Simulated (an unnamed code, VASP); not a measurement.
# Two plane-wave programs on WS2

```
CELL_PARAMETERS angstrom
3.12659 0.00000 0.00000
-1.56330 2.70771 0.00000
0.00000 0.00000 12.15203
ATOMIC_POSITIONS crystal
W 0.33333 0.66667 0.25000
W 0.66667 0.33333 0.75000
S 0.33333 0.66667 0.61458
S 0.66667 0.33333 0.11458
S 0.33333 0.66667 0.88542
S 0.66667 0.33333 0.38542
```

Alike in both runs: task single point; functional LDA; k mesh 12 × 12 × 4; no spin polarisation; Hubbard terms W d U = 8.0 eV.

```csv
,VASP,unnamed code
version,VASP 6.6.1,unnamed code
potentials or method,"VASP PAW LDA potentials, release 64 (W_sv, S)","scalar-relativistic, plane waves, PAW"
plane-wave cutoff (eV),500,420
occupations,"methfessel-paxton of order 1, width 0.05 eV","methfessel-paxton of order 1, width 0.005 eV"
valence electrons in the cell,52,52
```

VASP gave:

- gap on the k mesh at the Fermi level (eV): 0.81
- pressure (GPa): -1.0
- traceless stress, the component that is largest in VASP (GPa): -5.98
- rms of the force components (eV/Å): 0.386

Question: Which values does the unnamed code return?

Answer: gap on the k mesh at the Fermi level (eV): 1.01; pressure (GPa): -7.4; traceless stress, the component that is largest in VASP (GPa): -7.60; rms of the force components (eV/Å): 0.730.

The unnamed code warns that its potentials were made for another functional, while VASP's fit it. LDA's correlation is that of Perdew and Zunger in VASP and of Perdew and Wang (1992) in the unnamed code. The programs project onto different local orbitals, so the same U acts differently, and such runs can settle in different states. Atom by atom the forces differ by 0.344 eV/Å (rms over components).

Spin-orbit coupling is off throughout.

How long it took:

- unnamed code: 39 s of wall time on 2 threads of an Arm Neoverse V1, started by `dft run input.yaml --threads 2 --pin off --max-ram 4096MiB --backend cpu --events-out ev --progress --plain --runs-dir out`.

Each time is that of a single run on a shared host, so it is rough. A time includes anything else that the run computed. The unnamed code was a development build.
